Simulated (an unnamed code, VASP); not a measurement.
**One calculation of TaRh3N4, two programs**

```
Ta Rh N
1.0
    -2.18986    2.18986    4.32050
     2.18986   -2.18986    4.32050
     2.18986    2.18986   -4.32050
Ta Rh N
1 3 4
Direct
  0.00000 0.00000 0.00000
  0.75000 0.25000 0.50000
  0.50000 0.50000 0.00000
  0.25000 0.75000 0.50000
  0.75026 0.75026 0.00000
  0.00000 0.50000 0.50000
  0.24974 0.24974 0.00000
  0.50000 0.00000 0.50000
```

Alike in both runs: functional PBE; k mesh 4 × 4 × 4; occupations gaussian, width 0.15 eV; collinear spin.

The unnamed code relaxed the structure, and its values are those at the end. VASP's run is a single point on that final structure, the one shown.

```csv
,VASP,unnamed code
version,VASP 6.6.1,unnamed code
potentials or method,"VASP PAW PBE potentials, release 64 (Ta_pv, Rh_pv, N)","scalar-relativistic, plane waves, PAW"
plane-wave cutoff (eV),520,420
valence electrons in the cell,76,84
```

VASP gave:

* gap on the k mesh at the Fermi level (eV): none
* pressure (GPa): -0.1
* rms of the force components (eV/Å): 0.005
* net moment per atom (μB): 0.00

Q: Estimate the unnamed code's values.

A: gap on the k mesh at the Fermi level (eV): none; pressure (GPa): -0.3; rms of the force components (eV/Å): 0.002; net moment per atom (μB): 0.00.

A gap of «none» marks a metal or a gap that the smearing closes. VASP's potentials hold 76 valence electrons a cell and the unnamed code's 84, so a difference there can come from the potentials and not from the codes. The unnamed code's warnings: seeded moment not kept.

The k mesh is coarse, so the values compare programs but aren't converged. Neither program's run includes spin-orbit coupling.

How long it took:

- unnamed code: 25 s of wall time on 1 thread of an AMD EPYC 9R45 (Zen 5), started by `dft run input.yaml --threads 1 --pin off --max-ram 2560MiB --backend cpu --events-out ev --progress --plain --runs-dir out`.

Each time is that of a single run on a shared host, so it is rough. The unnamed code's time covers its whole relaxation, of 6 steps. The unnamed code was a development build.
